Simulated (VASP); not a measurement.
Input of a VASP 6.6.1 run:

The input INCAR:

```
SYSTEM = Fe3PbO4
ALGO     = Normal         ! electronic algorithm
EDIFF    = 1E-7           ! SCF threshold, eV
EDIFFG   = -0.08          ! ionic threshold
ENCUT    = 600            ! plane-wave cutoff, eV
GGA      = PE             ! functional
GGA_COMPAT= .FALSE.      
IBRION   = 2              ! ionic algorithm
ISIF     = 3              ! what is computed and relaxed
ISMEAR   = 0              ! smearing method
ISPIN    = 2              ! spin polarisation
LASPH    = .TRUE.         ! aspherical terms in the spheres
LCHARG   = .FALSE.        ! write CHGCAR
LMAXMIX  = 4              ! l up to which the mixer works
LORBIT   = 11             ! projections on sites
LREAL    = .FALSE.        ! projectors in reciprocal space
LWAVE    = .FALSE.        ! write WAVECAR
MAGMOM   = 4 4 4 0 0 0 0 0 ! initial moments
NELM     = 200            ! most SCF steps
NELMIN   = 4            
NSW      = 36             ! ionic steps
PREC     = Accurate       ! precision mode
SIGMA    = 0.15           ! smearing width, eV
```

KPOINTS

```
k-points
0
G
  4 4 1
  0 0 0
```

Contents of POSCAR:

```
Fe3PbO4
1.0
    2.8490677700      0.0000000000      0.0000000000
    0.0000000000      2.8490677700      0.0000000000
    0.0000000000      0.0000000000     11.6271121700
Fe Pb O
3 1 4
Direct
    0.5000000000      0.5000000000      0.2627250000
    0.5000000000      0.5000000000      0.5000000000
    0.5000000000      0.5000000000      0.7372750000
    0.5000000000      0.5000000000      0.0000000000
    0.0000000000      0.0000000000      0.8575239800
    0.0000000000      0.0000000000      0.1424760200
    0.0000000000      0.0000000000      0.3809790000
    0.0000000000      0.0000000000      0.6190210000
```

Potentials or basis: VASP PAW PBE potentials, release 64 (Fe, Pb_d, O).

Launch:

```bash
$ cat potpaw_PBE.64/Fe/POTCAR potpaw_PBE.64/Pb_d/POTCAR potpaw_PBE.64/O/POTCAR > POTCAR
$ mpirun -np 1 vasp_std > vasp.out
```

(1) Predict the relaxed cell.

(2) What does it give for the site moments?

(3) Predict the space group after relaxing (to 0.1 Å).

(4) Estimate the net moment.

Answers

(1) a = 2.739 Å, b = 2.739 Å, c = 12.090 Å, α = 90.00°, β = 90.00°, γ = 90.00°.

(2) Fe +3.60, +3.62 (each value once); Pb +0.00; O +0.29, +0.37 (each value once) μB.

(3) P4/mmm (No. 123).

(4) 12.53 μB per cell.

Caveat: the k points lie up to 0.57 Å⁻¹ apart in the final cell; the run started ferromagnetic, and an antiferromagnetic order may lie lower in energy.

Run time: the PBE cell relaxation behind this (8 atoms in its input) took 19 min on one MPI rank of virtual AMD Turin. The host was shared with other jobs, which can slow a run.
